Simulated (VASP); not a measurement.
# WS2 (R3m) in VASP: notebook, part 2 of 2

VASP 6.6.1.

## (3) Relaxation of cell and atoms, PBEsol, target pressure 5 GPa, at which the enthalpy is minimised

Input file INCAR:

```
SYSTEM = WS2
ALGO = Normal
EDIFF = 1E-7
EDIFFG = -0.02
ENCUT = 600
GGA = PS
IBRION = 2
ISIF = 3
ISMEAR = -1
LASPH = .True.
LCHARG = .False.
LREAL = .False.
LWAVE = .False.
NELM = 100
NSW = 80
PREC = Accurate
PSTRESS = 50.0
SIGMA = 0.05
```

Input file KPOINTS:

```
k-points
0
Gamma
  10 10 10
  0 0 0
```

Input file POSCAR:

```
WS2
1.0
    1.5790000000      0.9116360751      6.1633333333
   -1.5790000000      0.9116360751      6.1633333333
    0.0000000000     -1.8232721501      6.1633333333
W S
1 2
Direct
    0.0000000000      0.0000000000      0.0000000000
    0.5810000000      0.5810000000      0.5810000000
    0.7503000000      0.7503000000      0.7503000000
```

Potentials or basis: VASP PAW PBE potentials, release 64 (W_sv, S).

The run is started by

```
cat potpaw_PBE.64/W_sv/POTCAR potpaw_PBE.64/S/POTCAR > POTCAR
mpirun -np 1 vasp_std > vasp.out
```

OUTCAR:

```text
SYSTEM = WS2
   EDIFF = 1E-7
   EDIFFG = -0.02
   ENCUT = 600
   GGA = PS
   IBRION = 2
   ISIF = 3
   ISMEAR = -1
   LASPH = .True.
   LREAL = .False.
   NELM = 100
   NSW = 80
   PREC = Accurate
   PSTRESS = 50.0

 ion  position               nearest neighbor table
   1  0.000  0.000  0.000-   3 2.39   3 2.39   3 2.39   2 2.42   2 2.42   2 2.42
   2  0.581  0.581  0.581-   1 2.42   1 2.42   1 2.42
   3  0.750  0.750  0.750-   1 2.39   1 2.39   1 2.39

  LATTYP: Found a trigonal (rhomboedric) cell.
 ALAT       =     6.4273633094
 COS(alpha) =     0.8792940837

  Lattice vectors:

 A1 = (   1.5790000000,   0.9116360751,   6.1633333333)
 A2 = (  -1.5790000000,   0.9116360751,   6.1633333333)
 A3 = (   0.0000000000,  -1.8232721501,   6.1633333333)

Analysis of symmetry for initial positions (statically):
=====================================================================
 Subroutine PRICEL returns:
 Original cell was already a primitive cell.

 Routine SETGRP: Setting up the symmetry group for a
 trigonal (rhombohedral) supercell.

 Subroutine GETGRP returns: Found  6 space group operations
 (whereof  6 operations were pure point group operations)
 out of a pool of 12 trial point group operations.

The static configuration has the point symmetry C_3v.

Analysis of symmetry for dynamics (positions and initial velocities):
=====================================================================
 Subroutine PRICEL returns:
 Original cell was already a primitive cell.

 Routine SETGRP: Setting up the symmetry group for a
 trigonal (rhombohedral) supercell.

 Subroutine GETGRP returns: Found  6 space group operations
 (whereof  6 operations were pure point group operations)
 out of a pool of 12 trial point group operations.

The dynamic configuration has the point symmetry C_3v.

 Subroutine INISYM returns: Found  6 space group operations
[... 137 lines left out ...]

--------------------------------------- Ionic step        1  -------------------------------------------

 number of electron      25.9999999 magnetization

 Free energy of the ion-electron system (eV)
  ---------------------------------------------------
  ext. energy  EPLUGINS =         0.00000000
  ---------------------------------------------------
  free energy    TOTEN  =       -25.26426973 eV

  energy without entropy =      -25.26426936  energy(sigma->0) =      -25.26426955

------------------------ aborting loop because EDIFF is reached ----------------------------------------

  FORCE on cell =-STRESS in cart. coord.  units (eV):
  Direction    XX          YY          ZZ          XY          YZ          ZX
  --------------------------------------------------------------------------------------
  -------------------------------------------------------------------------------------
  Total       -0.2724133     -0.2724133      0.0849388     -0.0000000      0.0000000     -0.0000000
  in kB       -8.1991422     -8.1991422      2.5565016     -0.0000000      0.0000000     -0.0000000
  external PRESSURE =     -54.6139276 kB  Pullay stress =      50.0000000 kB
[... 100 lines left out ...]
  energy  without entropy=      -25.2477233794  energy(sigma->0) =      -25.24772359

  enthalpy is  TOTEN    =       -23.6364552723 eV   P V=        1.6112685214

[... ionic steps 4 to 11 ...]

--------------------------------------- Ionic step       12  -------------------------------------------

 number of electron      26.0000000 magnetization

------------------------ aborting loop because EDIFF is reached ----------------------------------------
[... 73 lines left out ...]
--------------------------------------- Ionic step       14  -------------------------------------------

 number of electron      26.0000000 magnetization

 Free energy of the ion-electron system (eV)
  ---------------------------------------------------
  ext. energy  EPLUGINS =         0.00000000
  ---------------------------------------------------
  free energy    TOTEN  =       -25.20896618 eV

  energy without entropy =      -25.20896011  energy(sigma->0) =      -25.20896314

 E-fermi :   9.0220     XC(G=0): -11.6542

 val. band max:        8.7102855574   @ k =   0.5000   0.5000   0.5000
 cond. band min:       9.4093223836   @ k =  -0.2000   0.2000   0.0000
 fundamental gap:      0.6990368262
 Fermi energy:         9.0220253443

 k-point     1 :       0.0000    0.0000    0.0000
  band No.  band energies     occupation
      1     -66.0274      2.00000
      2     -30.3391      2.00000
      3     -30.1060      2.00000
      4     -30.1060      2.00000
      5      -7.4975      2.00000
      6      -5.1390      2.00000
[... 457 lines left out ...]
      4     -30.2059      2.00000
      5      -5.4889      2.00000
      6      -4.8134      2.00000
[... 9 lines left out ...]
     16      11.8855      0.00000
     17      12.6461      0.00000

 [... further k-points ...]

------------------------ aborting loop because EDIFF is reached ----------------------------------------

  FORCE on cell =-STRESS in cart. coord.  units (eV):
  Direction    XX          YY          ZZ          XY          YZ          ZX
  --------------------------------------------------------------------------------------
  -------------------------------------------------------------------------------------
  Total        1.5034669      1.5034669      1.4809788     -0.0000000      0.0000000      0.0000000
  in kB       49.2185941     49.2185941     48.4824061     -0.0000000      0.0000000      0.0000000
  external PRESSURE =      -1.0268019 kB  Pullay stress =      50.0000000 kB
[... 22 lines left out ...]
  energy  without entropy=      -25.2089601070  energy(sigma->0) =      -25.20896314

  enthalpy is  TOTEN    =       -23.6816298448 eV   P V=        1.5273363347

 reached required accuracy - stopping structural energy minimisation
```

OSZICAR:

```text
N       E                     dE             d eps       ncg     rms          rms(c)
DAV:   1     0.210639126726E+03    0.21064E+03   -0.14445E+04  3944   0.169E+03
DAV:   2    -0.160457968936E+02   -0.22668E+03   -0.22249E+03  4828   0.405E+02
DAV:   3    -0.263890418666E+02   -0.10343E+02   -0.10283E+02  5102   0.790E+01
[... 145 lines left out ...]
DAV:   3    -0.252089942389E+02    0.13525E-03   -0.47382E-04  4357   0.130E-01    0.367E-02
DAV:   4    -0.252089714592E+02    0.22780E-04   -0.91850E-05  4494   0.805E-02    0.348E-02
DAV:   5    -0.252089680271E+02    0.34321E-05   -0.91808E-06  5129   0.269E-02    0.216E-02
DAV:   6    -0.252089662188E+02    0.18082E-05   -0.36354E-06  4716   0.129E-02    0.306E-03
DAV:   7    -0.252089661795E+02    0.39382E-07   -0.38668E-07  4020   0.506E-03
  14 F= -.23681630E+02 E0= -.23681627E+02  d E =-.687225E-04
```

CONTCAR:

```text
WS2
   1.00000000000000
     1.5578697561337687    0.8994365231302376    5.8213317015250734
    -1.5578697561337687    0.8994365231302376    5.8213317015250734
     0.0000000000000000   -1.7988730461411799    5.8213317015220563
  W               S
     1     2
Direct
     0.9993504245006584    0.9993504245006584    0.9993504245006601
     0.5760639286376220    0.5760639286376220    0.5760639286376047
     0.7558856468617258    0.7558856468617258    0.7558856468617409

  0.00000000E+00  0.00000000E+00  0.00000000E+00
  0.00000000E+00  0.00000000E+00  0.00000000E+00
  0.00000000E+00  0.00000000E+00  0.00000000E+00
```

It took 34 min on 1 thread of Intel Xeon 6975P-C (Granite Rapids), shared host; peak memory 0.52 GiB.

Results:

```yaml
Free_energy: -25.2090 eV
Relaxed_volume: 16.31 Å³/atom
Relaxed_cell: a = 6.093 Å, b = 6.093 Å, c = 6.093 Å, α = 29.63°, β = 29.63°, γ = 29.63°
Space_group_after_relaxing_to_0.1_Å: R3m (No. 160)
Energy_change_on_relaxing_the_run_minimises_the_enthalpy: +18.4 meV/atom
Ionic_steps: 14
Pressure_after_relaxing: 4.9 GPa
Largest_force_after_relaxing: 0.018 eV/Å
Band_gap_on_the_k_mesh: 0.70 eV (least direct gap 2.10 eV)
```

Forces in eV/Å, atoms in the order of the input:
```
W    0.000  0.000  0.015
S    0.000  0.000  0.004
S    0.000  0.000 -0.018
```

Step by step:
```tsv
step	energy change (eV)	largest force (eV/Å)	pressure (GPa)	volume (Å³)
1	0.0000	0.6017	-0.46	53.23
2	0.2341	2.2238	17.95	48.71
3	0.0165	0.5718	5.06	51.63
4	0.0190	0.3408	4.26	51.17
5	0.0187	0.3323	4.28	51.18
6	0.0322	0.1162	5.07	50.40
7	0.0460	0.3133	5.65	49.89
8	0.0462	0.2544	5.43	49.62
9	0.0577	0.0996	5.03	48.88
10	0.0610	0.0997	4.99	48.77
11	0.0603	0.0993	5.00	48.79
12	0.0585	0.0215	5.25	48.84
13	0.0585	0.0155	5.23	48.84
14	0.0553	0.0180	4.90	48.94
```

Final structure:
```xyz
3
Lattice="1.5579 0.8994 5.8213 -1.5579 0.8994 5.8213 0.0000 -1.7989 5.8213" Properties=species:S:1:pos:R:3 pbc="T T T"
W     0.0000    0.0000   17.4527
S     0.0000    0.0000   10.0604
S     0.0000    0.0000   13.2008
```

Levels at points of the mesh, in eV from the valence-band top:
```tsv
k point	band 11	band 12	band 13	band 14	band 15	band 16
(0.00, 0.00, 0.00)	-2.47	-1.70	-1.24	2.02	2.02	2.45
(0.50, 0.00, 0.00)	-2.78	-2.04	-1.86	2.30	2.39	3.51
(0.50, 0.50, 0.00)	-3.66	-2.29	-1.82	2.21	2.58	3.08
(0.50, 0.50, 0.50)	-2.39	-2.39	0.00	2.10	2.10	2.27
```

Caveat: the cell is relaxed towards a set pressure, so the run minimises the enthalpy, not the energy; the PAW data sets were made with another functional, which shifts forces and pressure a little; spin-orbit coupling is left out, which moves the levels of the heavy elements. A k mesh can miss the band edges.

## (4) Relaxation of cell and atoms, PBEsol, target pressure 10 GPa, at which the enthalpy is minimised

Input file INCAR:

```
ALGO = Normal
EDIFF = 1E-6
EDIFFG = -0.02
ENCUT = 600
GGA = PS
IBRION = 2
ISIF = 3
ISMEAR = -1
LASPH = True
LCHARG = False
LREAL = False
LWAVE = False
NELM = 80
NSW = 80
PREC = Accurate
PSTRESS = 100.0
SIGMA = 0.05
```

Input file KPOINTS:

```
k-points
0
Gamma
  10 10 10
```

POSCAR is that of step 3.

Potentials or basis: VASP PAW PBE potentials, release 64 (W_sv, S).

The run is started by

```
cat potpaw_PBE.64/W_sv/POTCAR potpaw_PBE.64/S/POTCAR > POTCAR
mpirun -np 1 vasp_std > vasp.out
```

OUTCAR:

```text
EDIFF = 1E-6
   EDIFFG = -0.02
   ENCUT = 600
   GGA = PS
   IBRION = 2
   ISIF = 3
   ISMEAR = -1
   LASPH = True
   LREAL = False
   NELM = 80
   NSW = 80
   PREC = Accurate
   PSTRESS = 100.0

 ion  position               nearest neighbor table
   1  0.000  0.000  0.000-   3 2.39   3 2.39   3 2.39   2 2.42   2 2.42   2 2.42
   2  0.581  0.581  0.581-   1 2.42   1 2.42   1 2.42
   3  0.750  0.750  0.750-   1 2.39   1 2.39   1 2.39

  LATTYP: Found a trigonal (rhomboedric) cell.
 ALAT       =     6.4273633094
 COS(alpha) =     0.8792940837

  Lattice vectors:

 A1 = (   1.5790000000,   0.9116360751,   6.1633333333)
 A2 = (  -1.5790000000,   0.9116360751,   6.1633333333)
 A3 = (   0.0000000000,  -1.8232721501,   6.1633333333)

Analysis of symmetry for initial positions (statically):
=====================================================================
 Subroutine PRICEL returns:
 Original cell was already a primitive cell.

 Routine SETGRP: Setting up the symmetry group for a
 trigonal (rhombohedral) supercell.

 Subroutine GETGRP returns: Found  6 space group operations
 (whereof  6 operations were pure point group operations)
 out of a pool of 12 trial point group operations.

The static configuration has the point symmetry C_3v.

Analysis of symmetry for dynamics (positions and initial velocities):
=====================================================================
 Subroutine PRICEL returns:
 Original cell was already a primitive cell.

 Routine SETGRP: Setting up the symmetry group for a
 trigonal (rhombohedral) supercell.

 Subroutine GETGRP returns: Found  6 space group operations
 (whereof  6 operations were pure point group operations)
 out of a pool of 12 trial point group operations.

The dynamic configuration has the point symmetry C_3v.

 Subroutine INISYM returns: Found  6 space group operations
 (whereof  6 operations are pure point group operations),
 and found     1 'primitive' translations

[... 130 lines left out ...]
  volume of cell :       53.23
 maximum number of plane-waves:      1800
 NGX is ok and might be reduce to    54
   NGX = 25   NGY = 25   NGZ = 25

--------------------------------------- Ionic step        1  -------------------------------------------

 number of electron      25.9999999 magnetization

 Free energy of the ion-electron system (eV)
  ---------------------------------------------------
  ext. energy  EPLUGINS =         0.00000000
  ---------------------------------------------------
  free energy    TOTEN  =       -25.26426969 eV

  energy without entropy =      -25.26426931  energy(sigma->0) =      -25.26426950

------------------------ aborting loop because EDIFF is reached ----------------------------------------

  FORCE on cell =-STRESS in cart. coord.  units (eV):
  Direction    XX          YY          ZZ          XY          YZ          ZX
  --------------------------------------------------------------------------------------
  -------------------------------------------------------------------------------------
  Total       -0.2743175     -0.2743175      0.0818045      0.0000000      0.0000000      0.0000000
  in kB       -8.2564544     -8.2564544      2.4621655      0.0000000      0.0000000      0.0000000
  external PRESSURE =    -104.6835811 kB  Pullay stress =     100.0000000 kB
[... 26 lines left out ...]
--------------------------------------- Ionic step        2  -------------------------------------------

 number of electron      26.0000000 magnetization

 E-fermi :  10.2587     XC(G=0): -11.9800

 val. band max:        9.9053247953   @ k =   0.5000   0.5000   0.5000
 cond. band min:      10.6940483039   @ k =  -0.2000   0.2000   0.0000
 fundamental gap:      0.7887235086
 Fermi energy:        10.2586743099

 k-point     1 :       0.0000    0.0000    0.0000
  band No.  band energies     occupation
      1     -64.5799      2.00000
      2     -29.1395      2.00000
      3     -28.7013      2.00000
      4     -28.7013      2.00000
      5      -7.3102      2.00000
      6      -4.5545      2.00000
[... 544 lines left out ...]
  energy  without entropy=      -25.1942269534  energy(sigma->0) =      -25.19422721

  enthalpy is  TOTEN    =       -22.0445522806 eV   P V=        3.1496751868

[... ionic steps 4 to 13 ...]

--------------------------------------- Ionic step       14  -------------------------------------------

 number of electron      26.0000000 magnetization

------------------------ aborting loop because EDIFF is reached ----------------------------------------
[... 73 lines left out ...]
--------------------------------------- Ionic step       16  -------------------------------------------

 number of electron      26.0000000 magnetization

 Free energy of the ion-electron system (eV)
  ---------------------------------------------------
  ext. energy  EPLUGINS =         0.00000000
  ---------------------------------------------------
  free energy    TOTEN  =       -25.09542098 eV

  energy without entropy =      -25.09537707  energy(sigma->0) =      -25.09539902

 E-fermi :   9.8161     XC(G=0): -11.9741

 val. band max:        9.6177202002   @ k =   0.5000   0.5000   0.5000
 cond. band min:      10.0812258976   @ k =  -0.2000   0.2000   0.0000
 fundamental gap:      0.4635056975
 Fermi energy:         9.8161404359

 k-point     1 :       0.0000    0.0000    0.0000
  band No.  band energies     occupation
      1     -65.2505      2.00000
      2     -29.5931      2.00000
      3     -29.3246      2.00000
      4     -29.3246      2.00000
      5      -7.0657      2.00000
      6      -4.3859      2.00000
[... 505 lines left out ...]
  energy  without entropy=      -25.0953770712  energy(sigma->0) =      -25.09539902

  enthalpy is  TOTEN    =       -22.1952522075 eV   P V=        2.9001687689

 reached required accuracy - stopping structural energy minimisation
```

It took 30 min on 1 thread of Intel Xeon 6975P-C (Granite Rapids), shared host; peak memory 0.52 GiB.

What came out:

```yaml
Free_energy: -25.0954 eV
Relaxed_volume: 15.49 Å³/atom
Relaxed_cell: a = 5.903 Å, b = 5.903 Å, c = 5.903 Å, α = 30.33°, β = 30.33°, γ = 30.33°
Space_group_after_relaxing_to_0.1_Å: R3m (No. 160)
Energy_change_on_relaxing_the_run_minimises_the_enthalpy: +56.3 meV/atom
Ionic_steps: 16
Pressure_after_relaxing: 10.0 GPa
Largest_force_after_relaxing: 0.015 eV/Å
Band_gap_on_the_k_mesh: 0.46 eV (least direct gap 1.86 eV)
```

Forces on the atoms (eV/Å):
```
W    0.000  0.000 -0.005
S    0.000  0.000  0.015
S    0.000  0.000 -0.010
```

Stress tensor (GPa, compression positive):
```
 9.97  0.00  0.00
 0.00  9.97  0.00
 0.00  0.00 10.17
```

The path:
| step | energy change (eV) | largest force (eV/Å) | pressure (GPa) | volume (Å³) |
| --- | --- | --- | --- | --- |
| 1 | 0.0000 | 0.6016 | -0.47 | 53.23 |
| 2 | 0.9475 | 4.4461 | 42.08 | 44.79 |
| 3 | 0.0700 | 1.0754 | 9.63 | 50.46 |
| 4 | 0.0761 | 1.1059 | 10.01 | 50.36 |
| 5 | 0.0946 | 0.6436 | 9.58 | 49.22 |
| 6 | 0.1094 | 0.6725 | 9.53 | 48.96 |
| 7 | 0.1253 | 0.1193 | 9.65 | 48.01 |
| 8 | 0.1668 | 0.7814 | 10.08 | 47.11 |
| 9 | 0.1760 | 0.3584 | 10.80 | 46.46 |
| 10 | 0.1927 | 0.1390 | 11.29 | 46.11 |
| 11 | 0.1943 | 0.1225 | 11.33 | 46.09 |
| 12 | 0.1636 | 0.1717 | 9.04 | 46.57 |
| 13 | 0.1746 | 0.1073 | 9.91 | 46.38 |
| 14 | 0.1719 | 0.0491 | 10.03 | 46.42 |
| 15 | 0.1712 | 0.0419 | 10.09 | 46.43 |
| 16 | 0.1688 | 0.0152 | 10.03 | 46.47 |

Final structure:
```
CELL_PARAMETERS angstrom
1.54396 0.89141 5.62689
-1.54396 0.89141 5.62689
0.00000 -1.78282 5.62689
ATOMIC_POSITIONS crystal
W 0.99941 0.99941 0.99941
S 0.57289 0.57289 0.57289
S 0.75900 0.75900 0.75900
```

Levels at points of the mesh, in eV from the valence-band top:
| k point | band 9 | band 10 | band 11 | band 12 | band 13 | band 14 | band 15 | band 16 | band 17 |
| --- | --- | --- | --- | --- | --- | --- | --- | --- | --- |
| (0.00, 0.00, 0.00) | -3.90 | -2.66 | -2.66 | -1.99 | -1.02 | 1.81 | 1.81 | 2.39 | 2.39 |
| (0.50, 0.00, 0.00) | -5.95 | -4.74 | -2.93 | -2.28 | -1.93 | 2.24 | 2.26 | 3.18 | 3.54 |
| (0.50, 0.50, 0.00) | -5.57 | -4.46 | -3.98 | -2.58 | -2.03 | 2.15 | 2.42 | 3.05 | 4.49 |
| (0.50, 0.50, 0.50) | -3.96 | -3.96 | -2.54 | -2.54 | 0.00 | 1.86 | 1.86 | 2.18 | 2.18 |

Caveat: the cell is relaxed towards a set pressure, so the run minimises the enthalpy, not the energy; the PAW data sets were made with another functional, which shifts forces and pressure a little; spin-orbit coupling is left out, which moves the levels of the heavy elements. A k mesh can miss the band edges.

## (5) Overview

| cell | gap on the mesh (eV) | pressure (GPa) | largest force (eV/Å) |
| --- | --- | --- | --- |
| relaxed | 1.22 | 0.0 | 0.01 |
| relaxed to 5 GPa | 0.70 | 4.9 | 0.02 |
| relaxed to 10 GPa | 0.46 | 10.0 | 0.02 |

Alike in all rows: task relaxation of cell and atoms; level PBEsol; potentials or basis VASP PAW PBE potentials, release 64 (W_sv, S); no spin polarisation; k mesh 10 × 10 × 10; cutoff (eV) 600; smearing fermi-dirac 0.05 eV.

Caveats: the PAW data sets were made with another functional, which shifts forces and pressure a little; spin-orbit coupling is left out, which moves the levels of the heavy elements; the cell is relaxed towards a set pressure, so the run minimises the enthalpy, not the energy (at least some runs).

Total energies depend on the potentials used, so only differences within one code and one set of settings carry meaning.
